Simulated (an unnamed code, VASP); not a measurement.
AlNi3 in VASP and in the unnamed code

```
CELL_PARAMETERS angstrom
0.00000 2.79841 2.79841
2.79841 0.00000 2.79841
2.79841 2.79841 0.00000
ATOMIC_POSITIONS crystal
Al 0.50000 0.50000 0.50000
Ni 0.25000 0.25000 0.25000
Ni 0.00000 0.00000 0.00000
Ni 0.75000 0.75000 0.75000
```

Alike in both runs: functional PBEsol; k mesh 14 × 14 × 14; occupations gaussian, width 0.1 eV; no spin polarisation.

The unnamed code relaxed the structure, and its values are those at the end. VASP's run is a single point on that final structure, the one shown.

|  | VASP | unnamed code |
| --- | --- | --- |
| version | VASP 6.6.1 | unnamed code |
| potentials or method | VASP PAW PBE potentials, release 64 (Al, Ni) | scalar-relativistic, plane waves, PAW |
| plane-wave cutoff (eV) | 520 | 420 |
| valence electrons in the cell | 33 | 57 |

|  | VASP | unnamed code | unnamed code less VASP |
| --- | --- | --- | --- |
| gap on the k mesh at the Fermi level (eV) | none | none | - |
| pressure (GPa) | 0.1 | 0.0 | -0.08 |

VASP's potentials were made for PBE, not for PBEsol. A gap of «none» marks a metal or a gap that the smearing closes. VASP's potentials hold 33 valence electrons a cell and the unnamed code's 57, so a difference there can come from the potentials and not from the codes.

Time and hardware:

- unnamed code: 79 s of wall time on 1 thread of an Intel Xeon at 2.5 GHz (Skylake/Cascade Lake), started by `dft run input.yaml --threads 1 --pin off --max-ram 2560MiB --backend cpu --events-out ev --progress --plain --runs-dir out`.

Each run was timed once on a shared host, so it is rough. The unnamed code's time covers its whole relaxation, of 4 steps. The unnamed code was a development build.
